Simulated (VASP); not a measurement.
Here is a VASP 6.6.1 calculation.

The input INCAR:

```
PREC = Accurate ; ENCUT = 520
EDIFF = 1E-7 ; ISMEAR = 0
SIGMA = 0.1 ; LREAL = F
LASPH = T ; NELM = 100
ALGO = Normal ; ISIF = 2
LWAVE = F ; LCHARG = F
GGA = PE ; NBANDS = 41
```

File KPOINTS:

```
Automatic mesh
0
Gamma
  15 15 4
```

The input POSCAR:

```
AlCr2C
1.0
    2.8413251183      0.0000000000      0.0000000000
   -1.4206625592      2.4606597329      0.0000000000
    0.0000000000      0.0000000000     12.6987803694
Al Cr C
2 4 2
Direct
    0.6666666667      0.3333333333      0.2500000000
    0.3333333333      0.6666666667      0.7500000000
    0.3333333333      0.6666666667      0.4157763001
    0.6666666667      0.3333333333      0.9157763001
    0.6666666667      0.3333333333      0.5842236999
    0.3333333333      0.6666666667      0.0842236999
    0.0000000000      0.0000000000      0.5000000000
    0.0000000000      0.0000000000      0.0000000000
```

Potentials or basis: VASP PAW PBE potentials, release 64 (Al, Cr_pv, C).

Command:

```sh
$ cat potpaw_PBE.64/Al/POTCAR potpaw_PBE.64/Cr_pv/POTCAR potpaw_PBE.64/C/POTCAR > POTCAR
$ mpirun -np 1 vasp_std > vasp.out
```

Q: Estimate the pressure.

A: 0.1 GPa.

Q: What does it give for the largest force?

A: 0.043 eV/Å.

Stress tensor (GPa, compression positive):
```
 0.15  0.00  0.00
 0.00  0.15  0.00
 0.00  0.00 -0.01
```

Caveat: the run has no spin polarisation. Spin polarisation is off, so any magnetic state and its effect on volume and gap are missing.

Cost: the PBE single point behind this (8 atoms in its input) took 5 min of wall time on one MPI rank of Intel Xeon Platinum 8259CL (Skylake/Cascade Lake). The host was shared with other jobs.
